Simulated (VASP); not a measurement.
# SnO2 (P4_2/mnm) in VASP: single point with PBE

Aim: the single point of SnO2 with PBE.

All numbers are computed with VASP 6.6.1; they aren't measurements. Logs are shortened: lines on timing, memory, paths and dates and some standing lists are left out, and cuts for length are marked.

## 1. The cell of the first run

The structure is tetragonal, space group P4_2/mnm (No. 136). Conventional cell: a = 4.765 Å, b = 4.765 Å, c = 3.207 Å, α = 90.00°, β = 90.00°, γ = 90.00°. Within 2.7 Å of Sn (site symmetry mmm) lie 6 O at 2.06 to 2.07 Å. Within 2.7 Å of O (site symmetry m2m) lie 3 Sn at 2.06 to 2.07 Å and 1 O at 2.61 Å.

## 2. Single point, PBE

File INCAR:

```
SYSTEM = SnO2
PREC = Accurate
ENCUT = 600
EDIFF = 1E-6
ISMEAR = 0
SIGMA = 0.1
LREAL = .False.
LASPH = .True.
NELM = 120
ALGO = Normal
ISIF = 2
LWAVE = .False.
LCHARG = .False.
GGA = PE
NBANDS = 35
GGA_COMPAT = .False.
```

File KPOINTS:

```
Automatic mesh
0
Gamma
  4 4 6
  0 0 0
```

File POSCAR:

```
SnO2
1.0
    4.7648180400      0.0000000000      0.0000000000
    0.0000000000      4.7648180400      0.0000000000
    0.0000000000      0.0000000000      3.2074997700
Sn O
2 4
Direct
    0.5000000000      0.5000000000      0.5000000000
    0.0000000000      0.0000000000      0.0000000000
    0.1940277000      0.8059723000      0.5000000000
    0.8059723000      0.1940277000      0.5000000000
    0.3059723000      0.3059723000      0.0000000000
    0.6940277000      0.6940277000      0.0000000000
```

Potentials or basis: VASP PAW PBE potentials, release 64 (Sn_d, O).

The run is started by

```console
$ cat potpaw_PBE.64/Sn_d/POTCAR potpaw_PBE.64/O/POTCAR > POTCAR
$ mpirun -np 1 vasp_std > vasp.out
```

OUTCAR:

```text
SYSTEM = SnO2
   PREC = Accurate
   ENCUT = 600
   EDIFF = 1E-6
   ISMEAR = 0
   LREAL = .False.
   LASPH = .True.
   NELM = 120
   ISIF = 2
   GGA = PE

 ion  position               nearest neighbor table
   1  0.500  0.500  0.500-   3 2.06   4 2.06   5 2.07   6 2.07   5 2.07   6 2.07   2 3.73   2 3.73
                             2 3.73   2 3.73   2 3.73   2 3.73   2 3.73   2 3.73
   2  0.000  0.000  0.000-   5 2.06   6 2.06   3 2.07   4 2.07   3 2.07   4 2.07   1 3.73   1 3.73
                             1 3.73   1 3.73   1 3.73   1 3.73   1 3.73   1 3.73
   3  0.194  0.806  0.500-   1 2.06   2 2.07   2 2.07
   4  0.806  0.194  0.500-   1 2.06   2 2.07   2 2.07
   5  0.306  0.306  0.000-   2 2.06   1 2.07   1 2.07
   6  0.694  0.694  0.000-   2 2.06   1 2.07   1 2.07

  LATTYP: Found a simple tetragonal cell.
 ALAT       =     4.7648180400
 C/A-ratio  =     0.6731631183

  Lattice vectors:

 A1 = (   4.7648180400,   0.0000000000,   0.0000000000)
 A2 = (   0.0000000000,   4.7648180400,   0.0000000000)
 A3 = (   0.0000000000,   0.0000000000,   3.2074997700)

Analysis of symmetry for initial positions (statically):
=====================================================================
 Subroutine PRICEL returns:
 Original cell was already a primitive cell.

 Routine SETGRP: Setting up the symmetry group for a
 simple tetragonal supercell.

 Subroutine GETGRP returns: Found 16 space group operations
 (whereof  8 operations were pure point group operations)
 out of a pool of 16 trial point group operations.

The static configuration has the point symmetry D_2h.
 The point group associated with its full space group is D_4h.

Analysis of symmetry for dynamics (positions and initial velocities):
=====================================================================
 Subroutine PRICEL returns:
 Original cell was already a primitive cell.

 Routine SETGRP: Setting up the symmetry group for a
 simple tetragonal supercell.

 Subroutine GETGRP returns: Found 16 space group operations
 (whereof  8 operations were pure point group operations)
 out of a pool of 16 trial point group operations.

The dynamic configuration has the point symmetry D_2h.
 The point group associated with its full space group is D_4h.

[... 103 lines left out ...]
   ENCUT  =  600.0 eV  44.10 Ry    6.64 a.u.   9.52  9.52  6.41*2*pi/ulx,y,z
   NELM   =    120;   NELMIN=  2; NELMDL= -5     # of ELM steps
   EDIFF  = 0.1E-05   stopping-criterion for ELM
   LREAL  =      F    real-space projection
   EDIFFG = 0.1E-04   stopping-criterion for IOM
   NSW    =      0    number of steps for IOM
   IBRION =     -1    ionic relax: 0-MD 1-quasi-New 2-CG
   NFREE  =      0    steps in history (QN), initial steepest desc. (CG)
   ISIF   =      2    stress and relaxation
   ISYM   =      2    0-nonsym 1-usesym 2-fastsym
   POTIM  = 0.5000    time-step for ionic-motion
   TEBEG  =    0.0;   TEEND  =   0.0 temperature during run
   PSTRESS=    0.0 pullay stress
   NELECT =      52.0000    total number of electrons
   NUPDOWN=      -1.0000    fix difference up-down
   EMIN   =  10.00;   EMAX   =-10.00  energy-range for DOS
   EFERMI =   0.00;   METHOD = LEGACY
   ISMEAR =     0;   SIGMA  =   0.10  broadening in eV -4-tet -1-fermi 0-gaus
   EFERMI_NEDOS =   21; number of points for ismear=-14 and -15
   IALGO  =     38    algorithm
   IMIX   =      4    mixing-type and parameters
     AMIX     =   0.40;   BMIX     =  1.00
     AMIX_MAG =   1.60;   BMIX_MAG =  1.00
  volume/ion in A,a.u.               =      12.14        81.90
  Fermi-wavevector in a.u.,A,eV,Ry     =   1.463265  2.765169 29.132021  2.141143
  Thomas-Fermi vector in A             =   2.579380
   LORBIT       =      0    0 simple, 1 ext, 2 COOP (PROOUT), +10 PAW based schemes
   GGA     = PE    functional components
   LHFCALC =     F    Hartree Fock is set to
   AEXX    =    0.0000 exact exchange contribution
   IVDW    =     0    specifies the selected vdW correction
   LEPSILON=     F    determine dielectric tensor
   LRPA    =     F    only Hartree local field effects (RPA)
 non-spin polarized calculation
 Gauss-broadening in eV      SIGMA  =   0.10
  energy-cutoff  :      600.00
  volume of cell :       72.82
 maximum number of plane-waves:      2449
 NGX is ok and might be reduce to    40

 number of electron      52.0000006 magnetization

 Free energy of the ion-electron system (eV)
  ---------------------------------------------------
  ext. energy  EPLUGINS =         0.00000000
  ---------------------------------------------------
  free energy    TOTEN  =       -37.25270839 eV

  energy without entropy =      -37.25270839  energy(sigma->0) =      -37.25270839

 E-fermi :   6.4351     XC(G=0): -11.1652

 val. band max:        5.9385941922   @ k =   0.0000   0.0000   0.0000
 cond. band min:       6.9771881525   @ k =   0.0000   0.0000   0.0000
 fundamental gap:      1.0385939604
 Fermi energy:         6.4350846061

 k-point     1 :       0.0000    0.0000    0.0000
  band No.  band energies     occupation
      1     -15.1459      2.00000
      2     -14.3895      2.00000
      3     -14.1606      2.00000
      4     -14.1334      2.00000
      5     -14.1334      2.00000
      6     -14.0686      2.00000
[... 901 lines left out ...]
     34      16.9130      0.00000
     35      18.9950      0.00000

------------------------ aborting loop because EDIFF is reached ----------------------------------------

  FORCE on cell =-STRESS in cart. coord.  units (eV):
  Direction    XX          YY          ZZ          XY          YZ          ZX
  --------------------------------------------------------------------------------------
  -------------------------------------------------------------------------------------
  Total        3.0828717      3.0828717      3.7290672      0.0000000      0.0000000      0.0000000
  in kB       67.8276477     67.8276477     82.0448853      0.0000000      0.0000000      0.0000000
  external PRESSURE =      72.5667269 kB  Pullay stress =       0.0000000 kB

 VOLUME and BASIS-vectors are now :
 -----------------------------------------------------------------------------
  energy-cutoff  :      600.00
  volume of cell :       72.82
      direct lattice vectors                 reciprocal lattice vectors
     4.764818040  0.000000000  0.000000000     0.209871603  0.000000000  0.000000000
     0.000000000  4.764818040  0.000000000     0.000000000  0.209871603  0.000000000
     0.000000000  0.000000000  3.207499770     0.000000000  0.000000000  0.311769313

 POSITION                                       TOTAL-FORCE (eV/Angst)
 -----------------------------------------------------------------------------------
      2.38241      2.38241      1.60375        -0.000000     -0.000000      0.000000
      0.00000      0.00000      0.00000        -0.000000     -0.000000      0.000000
      0.92451      3.84031      1.60375         0.028526     -0.028526      0.000000
      3.84031      0.92451      1.60375        -0.028526      0.028526     -0.000000
      1.45790      1.45790      0.00000        -0.028526     -0.028526      0.000000
      3.30692      3.30692      0.00000         0.028526      0.028526     -0.000000
 -----------------------------------------------------------------------------------
    total drift:                                0.000000     -0.000000     -0.000000

  FREE ENERGIE OF THE ION-ELECTRON SYSTEM (eV)
  ---------------------------------------------------
  free  energy   TOTEN  =       -37.2527083893 eV

  energy  without entropy=      -37.2527083893  energy(sigma->0) =      -37.25270839
```

OSZICAR:

```text
N       E                     dE             d eps       ncg     rms          rms(c)
DAV:   1     0.695284973340E+03    0.69528E+03   -0.27877E+04  1820   0.252E+03
DAV:   2     0.677527707471E+02   -0.62753E+03   -0.59234E+03  1816   0.648E+02
DAV:   3    -0.373785596390E+02   -0.10513E+03   -0.10269E+03  1806   0.220E+02
DAV:   4    -0.433060578099E+02   -0.59275E+01   -0.58735E+01  2098   0.548E+01
DAV:   5    -0.434554505413E+02   -0.14939E+00   -0.14911E+00  2055   0.925E+00    0.159E+01
DAV:   6    -0.371723949971E+02    0.62831E+01   -0.17494E+01  2621   0.636E+01    0.620E+00
DAV:   7    -0.372822247823E+02   -0.10983E+00   -0.20188E+00  1956   0.789E+00    0.321E+00
DAV:   8    -0.372589512539E+02    0.23274E-01   -0.16897E-01  2438   0.407E+00    0.746E-01
DAV:   9    -0.372519099748E+02    0.70413E-02   -0.33926E-02  2733   0.292E+00    0.132E-01
DAV:  10    -0.372525987503E+02   -0.68878E-03   -0.38129E-03  2158   0.491E-01    0.518E-02
DAV:  11    -0.372527102279E+02   -0.11148E-03   -0.19127E-04  2250   0.103E-01    0.147E-02
DAV:  12    -0.372527101494E+02    0.78508E-07   -0.11103E-05  2305   0.235E-02    0.889E-03
DAV:  13    -0.372527083529E+02    0.17965E-05   -0.47387E-06  1973   0.365E-02    0.171E-03
DAV:  14    -0.372527083893E+02   -0.36406E-07   -0.54557E-07  1080   0.551E-03
   1 F= -.37252708E+02 E0= -.37252708E+02  d E =-.116806E-13
```

stdout:

```text
POSCAR found type information on POSCAR SnO
 POSCAR found :  2 types and       6 ions
 scaLAPACK will be used
 LDA part: xc-table for (Slater+PW92), standard interpolation
 POSCAR, INCAR and KPOINTS ok, starting setup
 FFT: planning ... GRIDC
 FFT: planning ... GRID_SOFT
 FFT: planning ... GRID
 WAVECAR not read
 entering main loop
```

Run time: 2 min. Hardware: 1 thread of Intel Xeon 8481C, shared host; peak memory 0.23 GiB.

Results:

| Item | Value |
| --- | --- |
| Free energy | -37.2527 eV |
| Pressure | 7.3 GPa |
| Largest force | 0.040 eV/Å |
| Band gap on the k mesh | 1.04 eV |

Forces on the atoms (eV/Å):
```
Sn   0.000  0.000  0.000
Sn   0.000  0.000  0.000
O    0.029 -0.029  0.000
O   -0.029  0.029  0.000
O   -0.029 -0.029  0.000
O    0.029  0.029  0.000
```

Caveat: the cell stands under pressure; spin-orbit coupling is left out, which moves the levels of the heavy elements.
